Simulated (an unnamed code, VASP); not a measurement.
## Two plane-wave programs on Ta4O

```
Ta O
1.0
     3.15914    0.00000    0.00000
     0.00000    3.15914    0.00000
     0.00000    0.00000    7.58472
Ta O
4 1
Direct
  0.00000 0.00000 0.50000
  0.50000 0.50000 0.78278
  0.50000 0.50000 0.21722
  0.00000 0.00000 0.00000
  0.50000 0.50000 0.50000
```

Alike in both runs: task single point; functional PBEsol; k mesh 16 × 16 × 8; occupations gaussian, width 0.15 eV; no spin polarisation.

```csv
,VASP,unnamed code
version,VASP 6.6.1,unnamed code
potentials or method,"VASP PAW PBE potentials, release 64 (Ta_pv, O)","scalar-relativistic, plane waves, PAW"
plane-wave cutoff (eV),520,420
valence electrons in the cell,50,58
```

VASP gave:

```
gap on the k mesh at the Fermi level (eV)                     : none
pressure (GPa)                                                : -0.3
traceless stress, the component that is largest in VASP (GPa) : -6.17
rms of the force components (eV/Å)                            : 0.136
```

**Question.** Estimate the unnamed code's values.

**Answer.** gap on the k mesh at the Fermi level (eV): none; pressure (GPa): -0.7; traceless stress, the component that is largest in VASP (GPa): -6.26; rms of the force components (eV/Å): 0.146.

VASP's potentials were made for PBE, not for PBEsol. Atom by atom the forces differ by 0.010 eV/Å (rms over components). A gap of «none» marks a metal or a gap that the smearing closes. With one functional, cell and mesh, what is left measures potentials, basis and numerics. VASP's potentials hold 50 valence electrons a cell and the unnamed code's 58, so a difference there can come from the potentials and not from the codes.

Neither program's run includes spin-orbit coupling.

Run times:

- unnamed code: 15 s of wall time on 1 thread of an Intel Xeon 6975P-C (Granite Rapids), started by `dft run input.yaml --threads 1 --pin off --max-ram 2560MiB --backend cpu --events-out ev --progress --plain --runs-dir out`.

Each time is that of a single run on a shared host, so it is rough. A run may also have computed things that aren't shown. The unnamed code was a development build. These times show the scale of the cost.
